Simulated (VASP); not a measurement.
# HfHCl3 (Pc) in VASP: relaxation of cell and atoms with PBE

Aim: the relaxation of cell and atoms of HfHCl3 with PBE.

Everything below comes from runs of VASP 6.6.1. Logs are shortened: lines on timing, memory, paths and dates and some standing lists are left out, and cuts for length are marked.

## 1. The cell of the first run

Symmetry: Pc, No. 7, monoclinic system. The conventional cell has a = 7.391 Å, b = 8.264 Å, c = 6.102 Å, α = 90.00°, β = 107.18°, γ = 90.00°. Within 2.6 Å of Hf (site symmetry 1) lie 2 H at 1.94 to 2.01 Å and 4 Cl at 2.32 to 2.58 Å. Within 2.7 Å of H (site symmetry 1) lie 2 Hf at 1.94 to 2.01 Å and 1 Cl at 2.67 Å. Within 3.1 Å of Cl (site symmetry 1) lie 1 Hf at 2.32 Å and 2 H at 2.85 to 2.93 Å. Within 3.2 Å of Cl (site symmetry 1) lie 1 Hf at 2.33 Å and 1 H at 3.12 Å. Within 3.4 Å of Cl (site symmetry 1) lie 2 Hf at 2.52 to 2.58 Å and 2 H at 2.67 to 2.95 Å and 1 Cl at 3.36 Å.

## 2. Relaxation of cell and atoms, PBE

File INCAR:

```
SYSTEM = HfHCl3
PREC = Accurate
ENCUT = 600
EDIFF = 1E-6
ISMEAR = 0
SIGMA = 0.02
LREAL = .FALSE.
LASPH = .TRUE.
NELM = 80
ALGO = Normal
ISIF = 3
LWAVE = .FALSE.
LCHARG = .FALSE.
GGA = PE
IBRION = 2
NSW = 100
EDIFFG = -0.01
KPAR = 4
```

File KPOINTS:

```
Automatic mesh
0
G
  4 4 4
  0 0 0
```

File POSCAR:

```
HfHCl3
1.0
    7.3896612766      0.0000000000      0.1228686270
    0.0000000000      8.2644617781      0.0000000000
   -1.8994532841      0.0000000000      5.7987063178
Hf H Cl
2 2 6
Direct
    0.9844973874      0.8885910805      0.7524596069
    0.9844973874      0.1114089195      0.2524596069
    0.0681180076      0.9344794515      0.0782228240
    0.0681180076      0.0655205485      0.5782228240
    0.2902717378      0.7967343405      0.7974276906
    0.8215487185      0.6555240093      0.7953105572
    0.7855641487      0.8815857537      0.3265793214
    0.2902717378      0.2032656595      0.2974276906
    0.8215487185      0.3444759907      0.2953105572
    0.7855641487      0.1184142463      0.8265793214
```

Potentials or basis: VASP PAW PBE potentials, release 64 (Hf_pv, H, Cl).

Started as:

```
$ cat potpaw_PBE.64/Hf_pv/POTCAR potpaw_PBE.64/H/POTCAR potpaw_PBE.64/Cl/POTCAR > POTCAR
$ mpirun -np 4 vasp_std > vasp.out
```

OUTCAR:

```text
SYSTEM = HfHCl3
   PREC = Accurate
   ENCUT = 600
   EDIFF = 1E-6
   ISMEAR = 0
   LREAL = .FALSE.
   LASPH = .TRUE.
   NELM = 80
   ISIF = 3
   GGA = PE
   IBRION = 2
   NSW = 100
   EDIFFG = -0.01

 ion  position               nearest neighbor table
   1  0.984  0.889  0.752-   3 1.94   4 2.01   5 2.32   6 2.33  10 2.52   7 2.58   2 3.56   2 3.56

   2  0.984  0.111  0.252-   4 1.94   3 2.01   8 2.32   9 2.33   7 2.52  10 2.58   1 3.56   1 3.56

   3  0.068  0.934  0.078-   1 1.94   2 2.01
   4  0.068  0.066  0.578-   2 1.94   1 2.01
   5  0.290  0.797  0.797-   1 2.32
   6  0.822  0.656  0.795-   1 2.33
   7  0.786  0.882  0.327-   2 2.52   1 2.58
   8  0.290  0.203  0.297-   2 2.32
   9  0.822  0.344  0.295-   2 2.33
  10  0.786  0.118  0.827-   1 2.52   2 2.58

  LATTYP: Found a simple monoclinic cell.
 ALAT       =     6.1018782140
 B/A-ratio  =     1.3544127707
 C/A-ratio  =     1.2112143870
 COS(beta)  =    -0.2954481188

  Lattice vectors:

 A1 = (  -1.8994532841,   0.0000000000,   5.7987063178)
 A2 = (   0.0000000000,  -8.2644617781,   0.0000000000)
 A3 = (   7.3896612766,   0.0000000000,   0.1228686270)

Analysis of symmetry for initial positions (statically):
=====================================================================
 Subroutine PRICEL returns:
 Original cell was already a primitive cell.

 Routine SETGRP: Setting up the symmetry group for a
 simple monoclinic supercell.

 Subroutine GETGRP returns: Found  2 space group operations
 (whereof  1 operations were pure point group operations)
 out of a pool of  4 trial point group operations.

The static configuration has the point symmetry C_1 .
 The point group associated with its full space group is C_1h.

Analysis of symmetry for dynamics (positions and initial velocities):
=====================================================================
 Subroutine PRICEL returns:
 Original cell was already a primitive cell.

 Routine SETGRP: Setting up the symmetry group for a
 simple monoclinic supercell.

 Subroutine GETGRP returns: Found  2 space group operations
 (whereof  1 operations were pure point group operations)
 out of a pool of  4 trial point group operations.

The dynamic configuration has the point symmetry C_1 .
 The point group associated with its full space group is C_1h.

 Subroutine INISYM returns: Found  2 space group operations
[... 119 lines left out ...]
   ISIF   =      3    stress and relaxation
   ISYM   =      2    0-nonsym 1-usesym 2-fastsym
   POTIM  = 0.5000    time-step for ionic-motion
   TEBEG  =    0.0;   TEEND  =   0.0 temperature during run
   PSTRESS=    0.0 pullay stress
   NELECT =      64.0000    total number of electrons
   NUPDOWN=      -1.0000    fix difference up-down
   EMIN   =  10.00;   EMAX   =-10.00  energy-range for DOS
   EFERMI =   0.00;   METHOD = LEGACY
   ISMEAR =     0;   SIGMA  =   0.02  broadening in eV -4-tet -1-fermi 0-gaus
   EFERMI_NEDOS =   21; number of points for ismear=-14 and -15
   IALGO  =     38    algorithm
   IMIX   =      4    mixing-type and parameters
     AMIX     =   0.40;   BMIX     =  1.00
     AMIX_MAG =   1.60;   BMIX_MAG =  1.00
  volume/ion in A,a.u.               =      35.61       240.28
  Fermi-wavevector in a.u.,A,eV,Ry     =   0.923900  1.745918 11.613821  0.853592
  Thomas-Fermi vector in A             =   2.049587
   LORBIT       =      0    0 simple, 1 ext, 2 COOP (PROOUT), +10 PAW based schemes
   GGA     = PE    functional components
   LHFCALC =     F    Hartree Fock is set to
   AEXX    =    0.0000 exact exchange contribution
   IVDW    =     0    specifies the selected vdW correction
   LEPSILON=     F    determine dielectric tensor
   LRPA    =     F    only Hartree local field effects (RPA)
 conjugate gradient relaxation of ions
 non-spin polarized calculation
 Gauss-broadening in eV      SIGMA  =   0.02
  energy-cutoff  :      600.00
  volume of cell :      356.06
 maximum number of plane-waves:     11922
   NGX = 29   NGY = 33   NGZ = 25

--------------------------------------- Ionic step        1  -------------------------------------------

 number of electron      64.0000000 magnetization

 Free energy of the ion-electron system (eV)
  ---------------------------------------------------
  ext. energy  EPLUGINS =         0.00000000
  ---------------------------------------------------
  free energy    TOTEN  =       -51.53094319 eV

  energy without entropy =      -51.53094319  energy(sigma->0) =      -51.53094319

------------------------ aborting loop because EDIFF is reached ----------------------------------------

  FORCE on cell =-STRESS in cart. coord.  units (eV):
  Direction    XX          YY          ZZ          XY          YZ          ZX
  --------------------------------------------------------------------------------------
  -------------------------------------------------------------------------------------
  Total       -0.6602886     -0.5432351     -0.4146796      0.0000000      0.0000000     -0.0160089
  in kB       -2.9710861     -2.4443828     -1.8659246      0.0000000      0.0000000     -0.0720348
  external PRESSURE =      -2.4271312 kB  Pullay stress =       0.0000000 kB
[... 207 lines left out ...]
--------------------------------------- Ionic step        6  -------------------------------------------

 number of electron      64.0000001 magnetization

 Free energy of the ion-electron system (eV)
  ---------------------------------------------------
  ext. energy  EPLUGINS =         0.00000000
  ---------------------------------------------------
  free energy    TOTEN  =       -51.53294027 eV

  energy without entropy =      -51.53294027  energy(sigma->0) =      -51.53294027

 E-fermi :  -2.9665     XC(G=0):  -6.2806

 val. band max:       -3.0987783575   @ k =  -0.2500   0.0000   0.2500
 cond. band min:       0.7417318617   @ k =   0.0000   0.0000   0.0000
 fundamental gap:      3.8405102192
 Fermi energy:        -2.9665492470

 k-point     1 :       0.0000    0.0000    0.0000
  band No.  band energies     occupation
      1     -32.6926      2.00000
      2     -32.6798      2.00000
      3     -32.6479      2.00000
      4     -32.6310      2.00000
      5     -32.6059      2.00000
      6     -32.5339      2.00000
[... 973 lines left out ...]
     37       1.9172      0.00000
     38       1.9172      0.00000

 [... further k-points ...]

------------------------ aborting loop because EDIFF is reached ----------------------------------------

  FORCE on cell =-STRESS in cart. coord.  units (eV):
  Direction    XX          YY          ZZ          XY          YZ          ZX
  --------------------------------------------------------------------------------------
  -------------------------------------------------------------------------------------
  Total        0.0348480      0.0509427      0.0172114      0.0000000      0.0000000      0.0220184
  in kB        0.1575263      0.2302806      0.0778020      0.0000000      0.0000000      0.0995317
  external PRESSURE =       0.1552030 kB  Pullay stress =       0.0000000 kB
[... 25 lines left out ...]
  FREE ENERGIE OF THE ION-ELECTRON SYSTEM (eV)
  ---------------------------------------------------
  free  energy   TOTEN  =       -51.5329402694 eV

  energy  without entropy=      -51.5329402694  energy(sigma->0) =      -51.53294027

 reached required accuracy - stopping structural energy minimisation
```

CONTCAR:

```text
HfHCl3
   1.00000000000000
     7.3783216055356826    0.0000000000000000    0.1231657302251844
     0.0000000000000000    8.2534045749375036    0.0000000000000000
    -1.8961377768516219    0.0000000000000000    5.7886384310503720
  Hf              H               Cl
     2     2     6
Direct
     0.9844131014225574    0.8886092049483499    0.7524433372873690
     0.9844131014225574    0.1113907950516502    0.2524433372873691
     0.0680872658179887    0.9344922604194648    0.0781298737848203
     0.0680872658179887    0.0655077395805353    0.5781298737848203
     0.2899268914495697    0.7968382385049767    0.7973620482143086
     0.8216996737712133    0.6557728290493158    0.7952301415996456
     0.7858730675386595    0.8817672152039008    0.3268345992138513
     0.2899268914495697    0.2031617614950233    0.2973620482143086
     0.8216996737712133    0.3442271709506841    0.2952301415996455
     0.7858730675386595    0.1182327847960993    0.8268345992138514

  0.00000000E+00  0.00000000E+00  0.00000000E+00
  0.00000000E+00  0.00000000E+00  0.00000000E+00
  0.00000000E+00  0.00000000E+00  0.00000000E+00
  0.00000000E+00  0.00000000E+00  0.00000000E+00
  0.00000000E+00  0.00000000E+00  0.00000000E+00
  0.00000000E+00  0.00000000E+00  0.00000000E+00
  0.00000000E+00  0.00000000E+00  0.00000000E+00
  0.00000000E+00  0.00000000E+00  0.00000000E+00
  0.00000000E+00  0.00000000E+00  0.00000000E+00
  0.00000000E+00  0.00000000E+00  0.00000000E+00
```

Wall time 4.6 min (4 MPI ranks of Intel Xeon 6975P-C (Granite Rapids), shared host); peak memory 0.81 GiB.

What came out:

```yaml
Free_energy: -51.5329 eV
Relaxed_volume: 35.44 Å³/atom
Relaxed_cell: a = 7.379 Å, b = 8.253 Å, c = 6.091 Å, α = 90.00°, β = 107.18°, γ = 90.00°
Space_group_after_relaxing_to_0.1_Å: Pc (No. 7)
Energy_gained_by_relaxing: 0.2 meV/atom
Ionic_steps: 6
Pressure_after_relaxing: 0.0 GPa
Largest_force_after_relaxing: 0.009 eV/Å
Band_gap_on_the_k_mesh: 3.84 eV
```

Forces in eV/Å, atoms in the order of the input:
```
Hf   0.005  0.002 -0.001
Hf   0.005 -0.002 -0.001
H    0.003 -0.002  0.006
H    0.003  0.002  0.006
Cl  -0.008  0.004 -0.002
Cl   0.000  0.004 -0.003
Cl   0.001  0.001  0.001
Cl  -0.008 -0.004 -0.002
Cl   0.000 -0.004 -0.003
Cl   0.001 -0.001  0.001
```

The path:
| step | energy change (eV) | largest force (eV/Å) | pressure (GPa) | volume (Å³) |
| --- | --- | --- | --- | --- |
| 1 | 0.0000 | 0.1047 | -0.24 | 356.06 |
| 2 | 0.0000 | 0.1285 | 0.22 | 353.29 |
| 3 | -0.0018 | 0.0399 | -0.01 | 354.67 |
| 4 | -0.0020 | 0.0107 | 0.01 | 354.40 |
| 5 | -0.0020 | 0.0100 | 0.02 | 354.42 |
| 6 | -0.0020 | 0.0093 | 0.02 | 354.43 |

Final structure:
```cif
data_structure
_symmetry_space_group_name_H-M 'P 1'
_symmetry_Int_Tables_number 1
_cell_length_a 7.3793
_cell_length_b 8.2534
_cell_length_c 6.0913
_cell_angle_alpha 90.000
_cell_angle_beta 107.180
_cell_angle_gamma 90.000
_cell_volume 354.43
loop_
_atom_site_label
_atom_site_type_symbol
_atom_site_fract_x
_atom_site_fract_y
_atom_site_fract_z
_atom_site_occupancy
Hf1 Hf 0.98441 0.88861 0.75244 1
Hf2 Hf 0.98441 0.11139 0.25244 1
H1 H 0.06809 0.93449 0.07813 1
H2 H 0.06809 0.06551 0.57813 1
Cl1 Cl 0.28993 0.79684 0.79736 1
Cl2 Cl 0.82170 0.65577 0.79523 1
Cl3 Cl 0.78587 0.88177 0.32683 1
Cl4 Cl 0.28993 0.20316 0.29736 1
Cl5 Cl 0.82170 0.34423 0.29523 1
Cl6 Cl 0.78587 0.11823 0.82683 1
```

Caveat: spin-orbit coupling is left out, which moves the levels of the heavy elements; this functional lacks dispersion, which binds layers or chains, so the pressure and a relaxed spacing across them are unreliable. A k mesh can miss the band edges.
